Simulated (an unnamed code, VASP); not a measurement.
GaSn15 in VASP and in the unnamed code

The input INCAR:

```
SYSTEM = GaSn15
PREC = Accurate
ENCUT = 500
EDIFF = 1E-6
ISMEAR = 0
SIGMA = 0.1
LREAL = .False.
LASPH = .True.
NELM = 120
ALGO = Normal
ISIF = 2
LWAVE = .False.
LCHARG = .False.
GGA = PS
NBANDS = 126
GGA_COMPAT = .False.
```

KPOINTS

```
Automatic mesh
0
Gamma
  4 4 4
  0 0 0
```

POSCAR

```
GaSn15
1.0
    5.7926372100     -5.7926372100      0.0000000000
   -5.7926372100     -5.7926372100      0.0000000000
    0.0000000000      5.7926372100     -6.3242675800
Ga Sn
1 15
Direct
    0.3750000000      0.8750000000      0.7500000000
    0.7500000000      0.7500000000      0.5000000000
    0.8750000000      0.3750000000      0.7500000000
    0.1250000000      0.6250000000      0.2500000000
    0.2500000000      0.2500000000      0.5000000000
    0.5000000000      0.5000000000      0.0000000000
    0.6250000000      0.1250000000      0.2500000000
    0.0000000000      0.0000000000      0.0000000000
    0.0625000000      0.5625000000      0.6250000000
    0.4375000000      0.4375000000      0.3750000000
    0.5625000000      0.0625000000      0.6250000000
    0.8125000000      0.3125000000      0.1250000000
    0.9375000000      0.9375000000      0.3750000000
    0.1875000000      0.1875000000      0.8750000000
    0.3125000000      0.8125000000      0.1250000000
    0.6875000000      0.6875000000      0.8750000000
```

Input for the unnamed code:

```yaml
crystal:
  lattice:
    - [5.79263721, -5.79263721, 0.0]
    - [-5.79263721, -5.79263721, 0.0]
    - [0.0, 5.79263721, -6.32426758]
  atoms:
    - { symbol: Ga, position: [0.375, 0.875, 0.75] }
    - { symbol: Sn, position: [0.75, 0.75, 0.5] }
    - { symbol: Sn, position: [0.875, 0.375, 0.75] }
    - { symbol: Sn, position: [0.125, 0.625, 0.25] }
    - { symbol: Sn, position: [0.25, 0.25, 0.5] }
    - { symbol: Sn, position: [0.5, 0.5, 0.0] }
    - { symbol: Sn, position: [0.625, 0.125, 0.25] }
    - { symbol: Sn, position: [0.0, 0.0, 0.0] }
    - { symbol: Sn, position: [0.0625, 0.5625, 0.625] }
    - { symbol: Sn, position: [0.4375, 0.4375, 0.375] }
    - { symbol: Sn, position: [0.5625, 0.0625, 0.625] }
    - { symbol: Sn, position: [0.8125, 0.3125, 0.125] }
    - { symbol: Sn, position: [0.9375, 0.9375, 0.375] }
    - { symbol: Sn, position: [0.1875, 0.1875, 0.875] }
    - { symbol: Sn, position: [0.3125, 0.8125, 0.125] }
    - { symbol: Sn, position: [0.6875, 0.6875, 0.875] }
basis:
  ecutwfc: 420
kpoints:
  mp_grid: { grid: [4, 4, 4] }
hamiltonian:
  xc: pbesol
scf:
  occupations: { method: gaussian, width: 0.1 }
output:
  forces: true
  stress: true
  eigenvalues: true
```

Alike in both runs: task single point; functional PBEsol; k mesh 4 × 4 × 4; occupations gaussian, width 0.1 eV; no spin polarisation.

```csv
,VASP,unnamed code
version,VASP 6.6.1,unnamed code
potentials or method,"VASP PAW PBE potentials, release 64 (Ga_d, Sn_d)","scalar-relativistic, plane waves, PAW"
plane-wave cutoff (eV),500,420
valence electrons in the cell,223,223
```

```tsv
	VASP	unnamed code	unnamed code less VASP
gap on the k mesh at the Fermi level (eV)	none	none	-
pressure (GPa)	-0.4	-0.3	+0.05
traceless stress, the component that is largest in VASP (GPa)	0.41	0.40	-0.004
rms of the force components (eV/Å)	0.103	0.103	0.0000
```

VASP's potentials were made for PBE, not for PBEsol. Atom by atom the forces differ by 0.000 eV/Å (rms over components). A gap of «none» marks a metal or a gap that the smearing closes.

Cost of the runs:

- unnamed code: 22 s of wall time on 4 threads of an AMD EPYC 7R43 (Zen 3), started by `dft run input.yaml --threads 4 --pin off --max-ram 10240MiB --backend cpu --events-out ev --progress --plain --runs-dir out`.

Each run was timed once on a shared host, so it is rough. A time includes anything else that the run computed. The unnamed code was a development build.
